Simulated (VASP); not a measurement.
NaCa3, 4 atoms in the cell. The structure is cubic, space group Fm-3m (No. 225). The conventional cell has a = 8.675 Å, b = 8.675 Å, c = 8.675 Å, α = 90.00°, β = 90.00°, γ = 90.00°. Within 4.9 Å of Na (site symmetry m-3m) lie 14 Ca at 3.76 to 4.34 Å. Ca (site symmetry -43m) has 4 Na at 3.76 Å and 10 Ca at 3.76 to 4.34 Å within 4.9 Å. Within 4.9 Å of Ca (site symmetry m-3m) lie 8 Ca at 3.76 Å and 6 Na at 4.34 Å. 

| Quantity | Value |
| --- | --- |
| Program | VASP 6.6.1 |
| Task | single point |
| Functional | PBEsol |
| Dispersion | D4 |
| Potentials or basis | VASP PAW PBE potentials, release 64 (Na_pv, Ca_sv) |
| Cutoff | 500 eV |
| k mesh | 4 × 4 × 4 |
| Occupations | fermi-dirac, width 0.1 eV |
| Spin | no spin polarisation |
| Dipole correction | no |
| Further INCAR settings | ALGO = Normal; EDIFF = 1e-06; NBANDS = 26 |

Potentials or basis: VASP PAW PBE potentials, release 64 (Na_pv, Ca_sv).

Command:

```sh
$ cat potpaw_PBE.64/Na_pv/POTCAR potpaw_PBE.64/Ca_sv/POTCAR > POTCAR
$ mpirun -np 1 vasp_std > vasp.out
```

Hardware: 1 thread of Intel Xeon 8481C, on a shared host.

Q: How long does it take, and how much memory?

A: It took 49 s on 1 thread of Intel Xeon 8481C (shared host), peak memory 0.31 GiB. Counts: scf iterations 12, k points 8.
